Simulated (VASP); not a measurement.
Crystal: Al2Ru.

```
Al Ru
1.0
    -1.40777    1.40777    3.79350
     1.40777   -1.40777    3.79350
     1.40777    1.40777   -3.79350
Al Ru
2 1
Direct
  0.65909 0.65909 0.00000
  0.34091 0.34091 0.00000
  0.00000 0.00000 0.00000
```

Base run:

```yaml
Program: VASP 6.6.1
Functional: LDA
Potentials_or_basis: VASP PAW LDA potentials, release 64 (Al, Ru_pv)
Cutoff: 520 eV
k_mesh: 20 × 20 × 20
Occupations: gaussian, width 0.15 eV
Spin: collinear spin, ferromagnetic start
Starting_moments: "[0.0, 0.0, 1.312] μB"
Fixed_moment: 1.3125 μB
```

Its results: pressure 109.8 GPa; site moments Al +0.09; Ru +0.72 μB; largest force 1.431 eV/Å.

Task: The run is repeated on the same cell with these changes: fixed moment from 1.3125 μB to 0.1875 μB; moments at the start from [0.0, 0.0, 1.31] to [0.0, 0.0, 0.19]. What comes out?

Result: Pressure 103.7 GPa; site moments Al +0.02; Ru +0.08 μB; largest force 1.472 eV/Å.

Caveats: the total moment is fixed, so each spin has its own Fermi level and the state may be an excited one; forces of over 1 eV/Å act on the atoms, so gaps and moduli don't describe the material at rest; the stress differs along the axes, from 106 to 112 GPa (at least some runs); the cell stands under pressure (at least some runs).

Time and hardware: of two timed runs behind this (LDA single point; inputs of 3 atoms), the shorter took 8.3 min of wall time and the longer 23 min, on one MPI rank of virtual AMD Turin. Launch command: `mpirun -np 1 vasp_std > vasp.out`. The hosts were shared with other jobs.
